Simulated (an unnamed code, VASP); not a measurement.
# One calculation of HfSi3O8, two programs

```
Hf Si O
1.0
     5.34143   -0.09208   -0.09670
    -2.72987    4.68562    0.13315
    -0.30574    0.03179    8.95266
Hf Si O
1 3 8
Direct
  0.33748 0.65016 0.93755
  0.68067 0.34580 0.43070
  0.65415 0.31651 0.07533
  0.34162 0.67615 0.54506
  0.61710 0.01075 0.03187
  0.53061 0.51547 0.51702
  0.03518 0.50489 0.46580
  0.94540 0.58091 0.02874
  0.29755 0.67983 0.72124
  0.61986 0.33267 0.26189
  0.53494 0.02492 0.48655
  0.40545 0.36194 0.99825
```

Change from the starting cell: cell x1, atoms moved at random (sigma 0.05 Å) and cell strained at random (1.5 %), then relaxed without symmetry.

Alike in both runs: task relaxation of cell and atoms; functional PBE; k mesh 4 × 4 × 2; occupations gaussian, width 0.1 eV; no spin polarisation.

|  | VASP | unnamed code |
| --- | --- | --- |
| version | VASP 6.6.1 | unnamed code |
| potentials or method | VASP PAW PBE potentials, release 64 (Hf_pv, Si, O) | scalar-relativistic, plane waves, PAW |
| plane-wave cutoff (eV) | 600 | 420 |
| valence electrons in the cell | 70 | 86 |

The unnamed code gave:

- gap on the k mesh at the Fermi level, each at its own relaxed structure (eV): 5.03
- relaxed volume (Å³/atom): 18.46
- relaxed length of the cell vector where the two differ most in proportion (Å): 5.297

Q: Estimate VASP's values.

A: gap on the k mesh at the Fermi level, each at its own relaxed structure (eV): 5.03; relaxed volume (Å³/atom): 18.41; relaxed length of the cell vector where the two differ most in proportion (Å): 5.285.

VASP's potentials hold 70 valence electrons a cell and the unnamed code's 86, so a difference there can come from the potentials and not from the codes.

Neither program's run includes spin-orbit coupling.

Time and hardware:

|  | VASP | unnamed code |
| --- | --- | --- |
| wall time | not given | 68 s |
| run on | 1 core | 4 threads |
| processor | AMD EPYC 9R14 (Zen 4) | Arm Neoverse V1 |
| launch command | `mpirun -np 1 vasp_std > vasp.out` | `dft run input.yaml --threads 4 --pin off --max-ram 8192MiB --backend cpu --events-out ev --progress --plain --runs-dir out` |

Each run was timed once on a shared host, so it is rough. The unnamed code's time covers its whole relaxation, of 10 steps. The unnamed code was a development build.
